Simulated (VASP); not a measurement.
## Re: single point with LDA

Re:

```xyz
1
Lattice="-1.5356 1.5356 1.5356 1.5356 -1.5356 1.5356 1.5356 1.5356 -1.5356" Properties=species:S:1:pos:R:3 pbc="T T T"
Re    0.0000    0.0000    0.0000
```

This isn't the form of Re at room conditions, which is hcp.

* Program: VASP 6.6.1
* Task: single point
* Functional: LDA
* Potentials or basis: VASP PAW LDA potentials, release 64 (Re)
* Cutoff: 520 eV
* k mesh: 19 × 19 × 19
* Occupations: fermi-dirac, width 0.05 eV
* Spin: non-collinear spin, zero start, spin-orbit coupling
* Starting moments: [[0.0, 0.0, 0.0]] μB

```
Pressure                                              : 1.5 GPa
Net moment                                            : 0.00 μB per cell
Valence electrons inside the program's atomic spheres : Re 6.21
```

Moments on the atoms (μB; x, y, z):
```
Re  0.00 0.00 0.00
```

It took 47 s on 1 thread of Intel(R) Xeon(R) 6975P-C (Granite Rapids) (shared host), peak memory 0.21 GiB.
